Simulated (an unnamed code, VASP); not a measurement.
**PtSO: VASP beside the unnamed code**

```
Pt O S
1.0
     3.34289    0.00000    0.00000
    -1.67145    2.89503    0.00000
     0.00000    0.00000   29.10783
Pt O S
1 1 1
Cartesian
  0.0000 0.0000 9.0788
  0.0000 1.9300 10.0434
  1.6714 0.9650 7.8777
```

Alike in both runs: task single point; functional PBE; k mesh 12 × 12 × 1; no spin polarisation.

|  | VASP | unnamed code |
| --- | --- | --- |
| version | VASP 6.6.1 | unnamed code |
| potentials or method | VASP PAW PBE potentials, release 64 (Pt, O, S) | plane waves, PAW |
| plane-wave cutoff (eV) | 520 | 420 |
| occupations | gaussian, width 0.01 eV | fixed |
| valence electrons in the cell | 22 | 30 |

The unnamed code gave:

| Quantity | Value |
| --- | --- |
| gap on the k mesh at the Fermi level (eV) | 1.30 |
| rms of the force components (eV/Å) | 0.127 |

Q: Estimate VASP's values.

A: gap on the k mesh at the Fermi level (eV): 1.29; rms of the force components (eV/Å): 0.127.

Atom by atom the forces differ by 0.016 eV/Å (rms over components). VASP's potentials hold 22 valence electrons a cell and the unnamed code's 30, so a difference there can come from the potentials and not from the codes.

Spin-orbit coupling is off throughout.

How long it took:

- unnamed code: 6.4 s of wall time on 2 threads of an Arm Neoverse V2, started by `dft run input.yaml --threads 2 --pin off --max-ram 2764MiB --backend cpu --events-out ev --progress --plain --runs-dir out`.

Each time is that of a single run on a shared host, so it is rough. A run may also have computed things that aren't shown. The unnamed code was a development build. These times show the scale of the cost.
